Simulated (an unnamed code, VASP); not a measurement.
**Two plane-wave programs on BeSeO4**

```
Be Se O
1.0
     4.85254    0.00000    0.00000
    -2.34951    4.24802    0.00000
    -0.19379   -0.36971    8.11819
Be Se O
2 2 8
Direct
  0.62893 0.29453 0.07761
  0.37203 0.71184 0.57886
  0.70439 0.37280 0.45313
  0.29154 0.62412 0.95040
  0.74213 0.25994 0.26419
  0.31949 0.97140 0.00186
  0.52318 0.56641 0.08285
  0.91472 0.35264 0.95450
  0.03571 0.68821 0.52293
  0.42235 0.47358 0.44992
  0.63866 0.08537 0.57868
  0.40686 0.59914 0.76283
```

Change from the starting cell: the structure that the rattled cell fell into.

Alike in both runs: task relaxation of cell and atoms; functional PBE; k mesh 6 × 6 × 4; occupations gaussian, width 0.02 eV; no spin polarisation.

|  | VASP | unnamed code |
| --- | --- | --- |
| version | VASP 6.6.1 | unnamed code |
| potentials or method | VASP PAW PBE potentials, release 64 (Be, Se, O) | scalar-relativistic, plane waves, PAW |
| plane-wave cutoff (eV) | 600 | 420 |
| valence electrons in the cell | 64 | 84 |

The unnamed code gave:

| Item | Value |
| --- | --- |
| gap on the k mesh at the Fermi level, each at its own relaxed structure (eV) | 3.95 |
| relaxed volume (Å³/atom) | 13.93 |
| relaxed length of the cell vector where the two differ most in proportion (Å) | 4.853 |

Problem. Estimate VASP's values.

Solution. gap on the k mesh at the Fermi level, each at its own relaxed structure (eV): 3.81; relaxed volume (Å³/atom): 13.87; relaxed length of the cell vector where the two differ most in proportion (Å): 4.844.

VASP's potentials hold 64 valence electrons a cell and the unnamed code's 84, so a difference there can come from the potentials and not from the codes.

How long it took:

|  | VASP | unnamed code |
| --- | --- | --- |
| wall time | not given | 57 s |
| run on | 1 MPI rank | 4 threads |
| processor | AMD EPYC 7R13 (Zen 3) | Arm Neoverse V2 |
| GPUs | 1 NVIDIA H100 GPU | none |
| launch command | `mpirun -np 1 vasp_std > vasp.out` | `dft run input.yaml --threads 4 --pin off --max-ram 8192MiB --backend cpu --events-out ev --progress --plain --runs-dir out` |

Each time is that of a single run on a host shared with other jobs, which can slow it. The unnamed code's time covers its whole relaxation, of 3 steps. The unnamed code was a development build.
